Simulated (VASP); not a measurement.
# PbO2 in VASP: single point with PBEsol+D4

Aim: the single point of PbO2 with PBEsol+D4.

Program: VASP 6.6.1. These are calculated values, not measurements. Logs are shortened: lines on timing, memory, paths and dates and some standing lists are left out, and cuts for length are marked.

## Step 1: The cell of the first run

The cell holds a slab with vacuum, 9 atoms: a = 3.635 Å, b = 3.635 Å, c = 22.425 Å, α = 90.00°, β = 90.00°, γ = 90.00°.

## Step 2: Single point, PBEsol+D4

INCAR

```
SYSTEM = PbO2
  PREC = Accurate
  ENCUT = 520
  EDIFF = 1E-6
  ISMEAR = -1
  SIGMA = 0.1
  LREAL = .FALSE.
  LASPH = .TRUE.
  NELM = 120
  ALGO = Normal
  ISIF = 2
  LWAVE = .FALSE.
  LCHARG = .FALSE.
  LDIPOL = .TRUE.
  IDIPOL = 3
  DIPOL = 0.5 0.5 0.510
  GGA = PS
  IVDW = 13
  NBANDS = 49
  GGA_COMPAT = .FALSE.
  NELMDL = -8
```

KPOINTS

```
regular mesh
0
G
  4 4 1
  0 0 0
```

POSCAR

```
PbO2
1.0
    3.6345290000      0.0000000000      0.0000000000
    0.0000000000      3.6345290000      0.0000000000
    0.0000000000      0.0000000000     22.4250002558
Pb O
3 6
Direct
    0.0000000000      0.0000000000      0.3567447005
    0.5000000000      0.5000000000      0.4713489401
    0.0000000000      1.0000000000      0.5859531797
    0.0000000000      0.5000000000      0.4140468203
    0.5000000000      0.0000000000      0.4140468203
    0.5000000000      1.0000000000      0.5286510599
    0.0000000000      0.5000000000      0.5286510599
    0.0000000000      0.5000000000      0.6432552995
    0.5000000000      1.0000000000      0.6432552995
```

Potentials or basis: VASP PAW PBE potentials, release 64 (Pb_d, O).

Run with:

```bash
$ cat potpaw_PBE.64/Pb_d/POTCAR potpaw_PBE.64/O/POTCAR > POTCAR
$ mpirun -np 1 vasp_std > vasp.out
```

OUTCAR:

```text
SYSTEM = PbO2
   PREC = Accurate
   ENCUT = 520
   EDIFF = 1E-6
   ISMEAR = -1
   LREAL = .FALSE.
   LASPH = .TRUE.
   NELM = 120
   ISIF = 2
   GGA = PS
   IVDW = 13
   NELMDL = -8

 ion  position               nearest neighbor table
   1  0.000  0.000  0.357-   4 2.23   5 2.23   4 2.23   5 2.23   2 3.63   2 3.63   2 3.63   2 3.63

   2  0.500  0.500  0.471-   4 2.23   5 2.23   6 2.23   7 2.23   5 2.23   6 2.23   4 2.23   7 2.23
                             1 3.63   3 3.63   1 3.63   3 3.63   1 3.63   3 3.63   1 3.63   3 3.63
   3  0.000  0.000  0.586-   6 2.23   7 2.23   8 2.23   9 2.23   7 2.23   8 2.23   6 2.23   9 2.23
                             2 3.63   2 3.63   2 3.63   2 3.63
   4  0.000  0.500  0.414-   1 2.23   2 2.23   1 2.23   2 2.23
   5  0.500  0.000  0.414-   1 2.23   2 2.23   2 2.23   1 2.23
   6  0.500  0.000  0.529-   2 2.23   3 2.23   2 2.23   3 2.23
   7  0.000  0.500  0.529-   2 2.23   3 2.23   3 2.23   2 2.23
   8  0.000  0.500  0.643-   3 2.23   3 2.23
   9  0.500  0.000  0.643-   3 2.23   3 2.23

  LATTYP: Found a simple tetragonal cell.
 ALAT       =     3.6345290000
 C/A-ratio  =     6.1699879835

  Lattice vectors:

 A1 = (   3.6345290000,   0.0000000000,   0.0000000000)
 A2 = (   0.0000000000,   3.6345290000,   0.0000000000)
 A3 = (   0.0000000000,   0.0000000000,  22.4250002558)

Analysis of symmetry for initial positions (statically):
=====================================================================
 Subroutine PRICEL returns:
 Original cell was already a primitive cell.

 Routine SETGRP: Setting up the symmetry group for a
 simple tetragonal supercell.

 Subroutine GETGRP returns: Found  8 space group operations
 (whereof  8 operations were pure point group operations)
 out of a pool of 16 trial point group operations.

The static configuration has the point symmetry C_4v.

Analysis of symmetry for dynamics (positions and initial velocities):
=====================================================================
 Subroutine PRICEL returns:
 Original cell was already a primitive cell.

 Routine SETGRP: Setting up the symmetry group for a
 simple tetragonal supercell.

 Subroutine GETGRP returns: Found  8 space group operations
 (whereof  8 operations were pure point group operations)
 out of a pool of 16 trial point group operations.

The dynamic configuration has the point symmetry C_4v.

 Subroutine INISYM returns: Found  8 space group operations
 (whereof  8 operations are pure point group operations),
 and found     1 'primitive' translations

----------------------------------------------------------------------------------------

                                     Primitive cell

  volume of cell :     296.2298

  direct lattice vectors                    reciprocal lattice vectors
     3.634529000  0.000000000  0.000000000     0.275138814  0.000000000  0.000000000
     0.000000000  3.634529000  0.000000000     0.000000000  0.275138814  0.000000000
     0.000000000  0.000000000 22.425000256     0.000000000  0.000000000  0.044593088

  length of vectors
     3.634529000  3.634529000 22.425000256     0.275138814  0.275138814  0.044593088

  position of ions in fractional coordinates (direct lattice)
     0.000000000  0.000000000  0.356744701
     0.500000000  0.500000000  0.471348940
     0.000000000  0.000000000  0.585953180
     0.000000000  0.500000000  0.414046820
     0.500000000  0.000000000  0.414046820
     0.500000000  0.000000000  0.528651060
     0.000000000  0.500000000  0.528651060
     0.000000000  0.500000000  0.643255299
     0.500000000  0.000000000  0.643255299

  ion indices of the primitive-cell ions
   primitive index   ion index
                 1           1
                 2           2
                 3           3
                 4           4
                 5           5
                 6           6
                 7           7
                 8           8
                 9           9

----------------------------------------------------------------------------------------

 KPOINTS: regular mesh

Automatic generation of k-mesh.
 Grid dimensions read from file:
 generate k-points for:    4    4    1

 Generating k-lattice:

  Cartesian coordinates                     Fractional coordinates (reciprocal lattice)
     0.068784704  0.000000000  0.000000000     0.250000000  0.000000000  0.000000000
     0.000000000  0.068784704  0.000000000     0.000000000  0.250000000  0.000000000
     0.000000000  0.000000000  0.044593088     0.000000000  0.000000000  1.000000000

  Length of vectors
     0.068784704  0.068784704  0.044593088

  Shift w.r.t. Gamma in fractional coordinates (k-lattice)
     0.000000000  0.000000000  0.000000000

 Subroutine IBZKPT returns following result:
 ===========================================

 Found      6 irreducible k-points:

 Following reciprocal coordinates:
            Coordinates               Weight
  0.000000  0.000000  0.000000      1.000000
  0.250000  0.000000  0.000000      4.000000
  0.500000  0.000000  0.000000      2.000000
  0.250000  0.250000  0.000000      4.000000
  0.500000  0.250000  0.000000      4.000000
  0.500000  0.500000  0.000000      1.000000
   k-points           NKPTS =      6   k-points in BZ     NKDIM =      6   number of bands    NBANDS=     49
   number of dos      NEDOS =    301   number of ions     NIONS =      9
   total plane-waves  NPLWV = 131712
   dimension x,y,z NGX =    28 NGY =   28 NGZ =  168
   dimension x,y,z NGXF=    56 NGYF=   56 NGZF=  336
   ions per type =               3   6
   NGX,Y,Z   is equivalent  to a cutoff of  12.81, 12.81, 12.45 a.u.
   NGXF,Y,Z  is equivalent  to a cutoff of  25.61, 25.61, 24.91 a.u.
 SYSTEM =  PbO2
   PREC   = accura    normal or accurate (medium, high low for compatibility)
   ISTART =      0    job   : 0-new  1-cont  2-samecut
   ICHARG =      2    charge: 1-file 2-atom 10-const
   ISPIN  =      1    spin polarized calculation?
   LNONCOLLINEAR =      F non collinear calculations
   LSORBIT =      F    spin-orbit coupling
   LASPH  =      T    aspherical Exc in radial PAW
   ENCUT  =  520.0 eV  38.22 Ry    6.18 a.u.   6.76  6.76 41.70*2*pi/ulx,y,z
   NELM   =    120;   NELMIN=  2; NELMDL= -8     # of ELM steps
   EDIFF  = 0.1E-05   stopping-criterion for ELM
   LREAL  =      F    real-space projection
[... 7 lines left out ...]
   TEBEG  =    0.0;   TEEND  =   0.0 temperature during run
   PSTRESS=    0.0 pullay stress
   NELECT =      78.0000    total number of electrons
   NUPDOWN=      -1.0000    fix difference up-down
   EMIN   =  10.00;   EMAX   =-10.00  energy-range for DOS
   EFERMI =   0.00;   METHOD = LEGACY
   ISMEAR =    -1;   SIGMA  =   0.10  broadening in eV -4-tet -1-fermi 0-gaus
   EFERMI_NEDOS =   21; number of points for ismear=-14 and -15
   IALGO  =     38    algorithm
   IMIX   =      4    mixing-type and parameters
     AMIX     =   0.40;   BMIX     =  1.00
     AMIX_MAG =   1.60;   BMIX_MAG =  1.00
  volume/ion in A,a.u.               =      32.91       222.12
  Fermi-wavevector in a.u.,A,eV,Ry     =   1.049293  1.982876 14.980230  1.101016
  Thomas-Fermi vector in A             =   2.184250
   LORBIT       =      0    0 simple, 1 ext, 2 COOP (PROOUT), +10 PAW based schemes
   GGA     = PS    functional components
   LHFCALC =     F    Hartree Fock is set to
   AEXX    =    0.0000 exact exchange contribution
   IVDW    =    13    specifies the selected vdW correction
   LEPSILON=     F    determine dielectric tensor
   LRPA    =     F    only Hartree local field effects (RPA)
 non-spin polarized calculation
  energy-cutoff  :      520.00
  volume of cell :      296.23
 maximum number of plane-waves:      8051
 NGX is ok and might be reduce to    28

 dipolmoment           0.000000      0.000000     -0.032139 electrons x Angstroem

 number of electron      78.0000000 magnetization

 dipolmoment           0.000000      0.000000      0.335953 electrons x Angstroem

 Free energy of the ion-electron system (eV)
  ---------------------------------------------------
  ext. energy  EPLUGINS =         0.00000000
  ---------------------------------------------------
  free energy    TOTEN  =       -46.44049767 eV

  energy without entropy =      -46.29023737  energy(sigma->0) =      -46.36536752

 E-fermi :  -1.9220     XC(G=0):  -5.0241

 val. band max:       -1.9290768358   @ k =   0.0000   0.0000   0.0000
 cond. band min:      -1.6271394232   @ k =   0.0000   0.0000   0.0000
 fundamental gap:      0.3019374126
 Fermi energy:        -1.9220149063

 k-point     1 :       0.0000    0.0000    0.0000
  band No.  band energies     occupation
      1     -21.5295      2.00000
      2     -20.6403      2.00000
      3     -20.2900      2.00000
      4     -19.3964      2.00000
      5     -19.1572      2.00000
      6     -18.2555      2.00000
[... 41 lines left out ...]
     48       4.6957      0.00000
     49       5.1504      0.00000

 k-point     2 :       0.2500    0.0000    0.0000
  band No.  band energies     occupation
      1     -21.1999      2.00000
      2     -20.5831      2.00000
      3     -20.2633      2.00000
      4     -19.6172      2.00000
      5     -19.1442      2.00000
      6     -18.5637      2.00000
[... 41 lines left out ...]
     48       5.6362      0.00000
     49       5.9199      0.00000

 k-point     3 :       0.5000    0.0000    0.0000
  band No.  band energies     occupation
      1     -20.8091      2.00000
      2     -20.5733      2.00000
      3     -20.2796      2.00000
      4     -19.8565      2.00000
      5     -18.8847      2.00000
      6     -18.6424      2.00000
[... 41 lines left out ...]
     48       6.2118      0.00000
     49       6.3544      0.00000

 k-point     4 :       0.2500    0.2500    0.0000
  band No.  band energies     occupation
      1     -20.8779      2.00000
      2     -20.5127      2.00000
      3     -20.2081      2.00000
      4     -19.9409      2.00000
      5     -19.1342      2.00000
      6     -18.7718      2.00000
[... 41 lines left out ...]
     48       6.1685      0.00000
     49       6.8325      0.00000

 k-point     5 :       0.5000    0.2500    0.0000
  band No.  band energies     occupation
      1     -20.5105      2.00000
      2     -20.5086      2.00000
      3     -20.2007      2.00000
      4     -20.1691      2.00000
      5     -18.9093      2.00000
      6     -18.8752      2.00000
[... 41 lines left out ...]
     48       6.2669      0.00000
     49       6.6125      0.00000

 k-point     6 :       0.5000    0.5000    0.0000
  band No.  band energies     occupation
      1     -20.4857      2.00000
      2     -20.4857      2.00000
      3     -20.1371      2.00000
      4     -20.1371      2.00000
      5     -18.8349      2.00000
      6     -18.8349      2.00000
[... 41 lines left out ...]
     48       6.4883      0.00000
     49       7.2814      0.00000

------------------------ aborting loop because EDIFF is reached ----------------------------------------

 vacuum level on the upper side and lower side of the slab       (xc-potential included)         1.968        -2.500

  DFT-D4 for vdW energy calculation

  Edisp (eV):   -1.10473

  FORCE on cell =-STRESS in cart. coord.  units (eV):
  Direction    XX          YY          ZZ          XY          YZ          ZX
  --------------------------------------------------------------------------------------
  -------------------------------------------------------------------------------------
  Total       8.17793     8.17793     8.50772     0.00000     0.00000    -0.00000
  in kB      44.23086    44.23086    46.01451     0.00000     0.00000    -0.00000
  external pressure =       44.83 kB  Pullay stress =        0.00 kB

 VOLUME and BASIS-vectors are now :
 -----------------------------------------------------------------------------
  energy-cutoff  :      520.00
  volume of cell :      296.23
      direct lattice vectors                 reciprocal lattice vectors
     3.634529000  0.000000000  0.000000000     0.275138814  0.000000000  0.000000000
     0.000000000  3.634529000  0.000000000     0.000000000  0.275138814  0.000000000
     0.000000000  0.000000000 22.425000256     0.000000000  0.000000000  0.044593088

 POSITION                                       TOTAL-FORCE (eV/Angst)
 -----------------------------------------------------------------------------------
      0.00000      0.00000      8.00000        -0.000000      0.000000     -0.657275
      1.81726      1.81726     10.57000        -0.000000     -0.000000      0.247178
      0.00000      0.00000     13.14000         0.000000      0.000000      1.697653
      0.00000      1.81726      9.28500        -0.000000      0.000000     -0.535168
      1.81726      0.00000      9.28500        -0.000000      0.000000     -0.535168
      1.81726      0.00000     11.85500        -0.000000      0.000000     -0.402700
      0.00000      1.81726     11.85500        -0.000000      0.000000     -0.402700
      0.00000      1.81726     14.42500         0.000000      0.000000      0.294091
      1.81726      0.00000     14.42500         0.000000      0.000000      0.294091
 -----------------------------------------------------------------------------------
    total drift:                                0.000000      0.000000      0.002009

  FREE ENERGIE OF THE ION-ELECTRON SYSTEM (eV)
  ---------------------------------------------------
  free  energy   TOTEN  =       -47.5452302212 eV

  energy  without entropy=      -47.3949699200  energy(sigma->0) =      -47.47010007

 vacuum level on the upper side and lower side of the slab         6.928         2.348
```

It took 6.5 min on 1 thread of Intel Xeon 8481C, shared host; peak memory 0.37 GiB.

What came out:

- Free energy: -47.5452 eV
- Largest force: 1.698 eV/Å
- Band gap on the k mesh: zero (bands 39 and 40 overlap by 0.76 eV)
- Dispersion energy per atom: -0.123 eV

Forces on the atoms (eV/Å):
```
Pb   0.000  0.000 -0.657
Pb   0.000  0.000  0.247
Pb   0.000  0.000  1.698
O    0.000  0.000 -0.535
O    0.000  0.000 -0.535
O    0.000  0.000 -0.403
O    0.000  0.000 -0.403
O    0.000  0.000  0.294
O    0.000  0.000  0.294
```

Caveat: the k points lie up to 0.43 Å⁻¹ apart, too coarse for converged energies and pressures of a metal; the PAW data sets were made with another functional, which shifts forces and pressure a little; spin-orbit coupling is left out, which moves the levels of the heavy elements.

The gap in the log of VASP goes by the Fermi energy; the results here count the filled bands.